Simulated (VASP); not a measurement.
Input of a VASP 6.6.1 run:

File POSCAR:

```
PtSeO
1.0
    3.9073366618      0.0000000000      0.0000000000
   -1.9536683309      3.3838528102      0.0000000000
    0.0000000000      0.0000000000     29.7059848384
Pt O Se
1 1 1
Direct
    0.3333333333      0.6666666667      0.3017786080
    0.6666666667      0.3333333333      0.3340202827
    0.6666666667      0.3333333333      0.2731088647
```

The input INCAR.step1:

```
PREC     = Accurate       # precision mode
ENCUT    = 520            # plane-wave cutoff, eV
ISMEAR   = -1             # smearing method
SIGMA    = 0.02           # smearing width, eV
LREAL    = F              # projectors in reciprocal space
LASPH    = T              # aspherical terms in the spheres
NELM     = 80             # most SCF steps
LDIPOL   = T            
IDIPOL   = 3            
DIPOL    = 0.5 0.5 0.303
NBANDS   = 18             # bands
GGA      = PE             # functional
ALGO     = Normal         # electronic algorithm
EDIFF    = 1E-4           # SCF threshold, eV
LWAVE    = T              # write WAVECAR
LCHARG   = F              # write CHGCAR
```

Contents of INCAR.step2:

```
PREC     = Accurate       # precision mode
ENCUT    = 520            # plane-wave cutoff, eV
EDIFF    = 1E-7           # SCF threshold, eV
ISMEAR   = -1             # smearing method
SIGMA    = 0.02           # smearing width, eV
LREAL    = F              # projectors in reciprocal space
LASPH    = T              # aspherical terms in the spheres
NELM     = 80             # most SCF steps
ALGO     = Normal         # electronic algorithm
ISIF     = 2              # what is computed and relaxed
LWAVE    = F              # write WAVECAR
LCHARG   = T              # write CHGCAR
LDIPOL   = T            
IDIPOL   = 3            
DIPOL    = 0.5 0.5 0.303
METAGGA  = R2SCAN         # meta-GGA
LMIXTAU  = T            
LELF     = T              # ELF
LVHAR    = T            
LVACPOTAV= T            
NBANDS   = 18             # bands
ISTART   = 1
```

The input KPOINTS:

```
Automatic mesh
0
Gamma
  6 6 1
```

Potentials or basis: VASP PAW PBE potentials, release 64 (Pt, O, Se).

Launch:

```sh
$ cat potpaw_PBE.64/Pt/POTCAR potpaw_PBE.64/O/POTCAR potpaw_PBE.64/Se/POTCAR > POTCAR
$ cp INCAR.step1 INCAR
$ mpirun -np 1 vasp_std > vasp.out
$ cp INCAR.step2 INCAR
$ mpirun -np 1 vasp_std > vasp.out
```

(1) Estimate the band gap on the k mesh.

(2) What does it give for the largest force?

Results:

(1) 1.37 eV (least direct gap 1.50 eV).

(2) 0.156 eV/Å.

Caveat: the PAW data sets were made with another functional, which shifts forces and pressure a little; spin-orbit coupling is left out, which moves the levels of the heavy elements.

Run time: the r2SCAN single point behind this (3 atoms in its input) needed 3.9 min on one MPI rank of Intel Xeon 6975P-C (Granite Rapids). The host was shared with other jobs, which can slow a run.
